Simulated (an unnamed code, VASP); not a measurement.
**One calculation of Sn, two programs**

```xyz
1
Lattice="-1.9231 1.9231 1.8378 1.9231 -1.9231 1.8378 1.9231 1.9231 -1.8378" Properties=species:S:1:pos:R:3 pbc="T T T"
Sn    0.0000    0.0000    0.0000
```

Change from the starting cell: strain +0.015 along x and y, -0.030 along z, atoms carried along.

Alike in both runs: task single point; functional r2SCAN; k mesh 18 × 18 × 18; occupations gaussian, width 0.15 eV; no spin polarisation.

|  | VASP | unnamed code |
| --- | --- | --- |
| version | VASP 6.6.1 | unnamed code |
| potentials or method | VASP PAW PBE potentials, release 64 (Sn_d) | scalar-relativistic, plane waves, PAW |
| plane-wave cutoff (eV) | 520 | 500 |
| valence electrons in the cell | 14 | 14 |

|  | VASP | unnamed code | unnamed code less VASP |
| --- | --- | --- | --- |
| gap on the k mesh at the Fermi level (eV) | none | none | - |
| pressure (GPa) | -0.4 | -0.4 | 0.00 |
| traceless stress, the component that is largest in VASP (GPa) | -0.71 | -0.72 | -0.008 |

VASP's potentials were made for PBE, not for r2SCAN. A gap of «none» marks a metal or a gap that the smearing closes. The functional is the same, so the differences come from potentials, cutoffs and numerics.

Cost of the runs:

|  | VASP | unnamed code |
| --- | --- | --- |
| wall time | not given | 17 s |
| run on | 1 core | 1 thread |
| processor | virtual AMD Turin | AMD EPYC (Zen 3) |
| launch command | `mpirun -np 1 vasp_std > vasp.out` | `dft run input.yaml --threads 1 --pin off --max-ram 2560MiB --backend cpu --events-out ev --progress --plain --runs-dir out` |

Each run was timed once on a shared host, so it is rough. A time includes anything else that the run computed. The unnamed code was a development build. These times show the scale of the cost.
